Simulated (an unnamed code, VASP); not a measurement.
# Co: VASP beside the unnamed code

The input INCAR:

```
PREC = Accurate ; ENCUT = 520
EDIFF = 1E-6 ; ISMEAR = -1
SIGMA = 0.05 ; LREAL = False
LASPH = True ; NELM = 150
ALGO = Normal ; ISIF = 2
LWAVE = False ; LCHARG = False
ISPIN = 2 ; MAGMOM = 1.558 1.558
LORBIT = 11 ; LMAXMIX = 4
NBANDS = 20
```

File KPOINTS:

```
Automatic mesh
0
Gamma
  24 24 13
```

File POSCAR:

```
Co
1.0
    2.4904578918      0.0000000000      0.0000000000
   -1.2452289459      2.1567998014      0.0000000000
    0.0000000000      0.0000000000      4.0249907663
Co
2
Direct
    0.3333333333      0.6666666667      0.2500000000
    0.6666666667      0.3333333333      0.7500000000
```

Input for the unnamed code:

```yaml
crystal:
  lattice:
    - [2.4904578914, 0.0, 0.0]
    - [-1.2452289457, 2.156799801, 0.0]
    - [0.0, 0.0, 4.0249907655]
  atoms:
    - { symbol: Co, position: [0.3333333333, 0.6666666667, 0.25], spin: 1.558 }
    - { symbol: Co, position: [0.6666666667, 0.3333333333, 0.75], spin: 1.558 }
hamiltonian:
  xc: lda
  pseudopotentials:
    kind: paw
    paw:
      Co: "pseudopotentials/Co.paw"
basis:
  ecutwfc: 420
  fft_grid_basis: typed
kpoints:
  mp_grid: { grid: [24, 24, 13], shift: [0, 0, 0] }
magnetization:
  spin_polarized: true
scf:
  occupations: { method: fermi_dirac, width: 0.05 }
output:
  stress: true
```

Alike in both runs: task single point; functional LDA; k mesh 24 × 24 × 13; occupations fermi-dirac, width 0.05 eV; collinear spin.

|  | VASP | unnamed code |
| --- | --- | --- |
| version | VASP 6.6.1 | unnamed code |
| potentials or method | VASP PAW LDA potentials, release 64 (Co), cutoff 520 eV | plane waves (420 eV) with PAW, scalar-relativistic |
| valence electrons in the cell | 18 | 34 |

The unnamed code gave:

```
pressure (GPa)                                                : -17.4
traceless stress, the component that is largest in VASP (GPa) : -0.32
net moment per atom (μB)                                      : 1.57
size of the moment on the site where the two differ most (μB) : 1.63
```

Q: Estimate VASP's values.

A: Pressure (GPa): -18.2; traceless stress, the component that is largest in VASP (GPa): -0.41; net moment per atom (μB): 1.55; size of the moment on the site where the two differ most (μB): 1.55.

LDA's correlation is that of Perdew and Zunger in VASP and of Perdew and Wang (1992) in the unnamed code. Site moments also hang on the region over which each program counts them. VASP's potentials hold 18 valence electrons a cell and the unnamed code's 34, so a difference there can come from the potentials and not from the codes.
